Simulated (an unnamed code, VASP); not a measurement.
**Two plane-wave programs on Cu3Ni**

INCAR

```
PREC = Accurate
ENCUT = 520
EDIFF = 1E-6
ISMEAR = 0
SIGMA = 0.1
LREAL = F
LASPH = T
NELM = 80
ALGO = Normal
ISIF = 2
LWAVE = F
LCHARG = F
GGA = PE
NBANDS = 30
```

File KPOINTS:

```
Automatic mesh
0
Gamma
  6 6 2
```

File POSCAR:

```
Cu3Ni
1.0
    2.5319302000      0.0000000000      0.0000000000
   -1.2659651000      2.1927159000      0.0000000000
    0.0000000000      0.0000000000      8.3831044000
Cu Ni
3 1
Direct
    0.3333333000      0.6666667000      0.7533740000
    0.3333333000      0.6666667000      0.2466260000
    0.6666667000      0.3333333000      0.5000000000
    0.6666667000      0.3333333000      0.0000000000
```

Input for the unnamed code:

```yaml
crystal:
  lattice:
    - [2.5319302, 0.0, 0.0]
    - [-1.2659651, 2.1927159, 0.0]
    - [0.0, 0.0, 8.3831044]
  atoms:
    - { symbol: Cu, position: [0.3333333, 0.6666667, 0.753374] }
    - { symbol: Cu, position: [0.3333333, 0.6666667, 0.246626] }
    - { symbol: Cu, position: [0.6666667, 0.3333333, 0.5] }
    - { symbol: Ni, position: [0.6666667, 0.3333333, 0.0] }
basis:
  ecutwfc: 420
kpoints:
  mp_grid: { grid: [6, 6, 2] }
hamiltonian:
  xc: pbe
scf:
  occupations: { method: gaussian, width: 0.1 }
  lower_state_search: "off"
output:
  forces: true
  stress: true
  eigenvalues: true
```

Alike in both runs: task single point; functional PBE; k mesh 6 × 6 × 2; occupations gaussian, width 0.1 eV; no spin polarisation.

|  | VASP | unnamed code |
| --- | --- | --- |
| version | VASP 6.6.1 | unnamed code |
| potentials or method | VASP PAW PBE potentials, release 64 (Cu, Ni), cutoff 520 eV | scalar-relativistic, plane waves, PAW |
| valence electrons in the cell | 43 | 75 |

The unnamed code gave:

| Item | Value |
| --- | --- |
| gap on the k mesh at the Fermi level (eV) | none |
| pressure (GPa) | -0.2 |
| traceless stress, the component that is largest in VASP (GPa) | 0.58 |
| rms of the force components (eV/Å) | 0.010 |

Problem. What did VASP give for the same quantities?

Solution. gap on the k mesh at the Fermi level (eV): none; pressure (GPa): 0.5; traceless stress, the component that is largest in VASP (GPa): 0.54; rms of the force components (eV/Å): 0.015.

Atom by atom the forces differ by 0.004 eV/Å (rms over components). A gap of «none» marks a metal or a gap that the smearing closes. VASP's potentials hold 43 valence electrons a cell and the unnamed code's 75, so a difference there can come from the potentials and not from the codes.

The k mesh is coarse, so the values compare programs but aren't converged.

Time and hardware:

|  | unnamed code | VASP |
| --- | --- | --- |
| wall time | 2.3 s | not given |
| run on | 1 thread | 1 core |
| processor | Arm Neoverse V2 | Intel Xeon 6975P-C (Granite Rapids) |
| launch command | `dft run input.yaml --threads 1 --pin off --max-ram 3072MiB --backend cpu --events-out ev --progress --plain --runs-dir out` | `mpirun -np 1 vasp_std > vasp.out` |

Each time is that of a single run on a host shared with other jobs, which can slow it. A run may also have computed things that aren't shown. The unnamed code was a development build. These times show the scale of the cost.
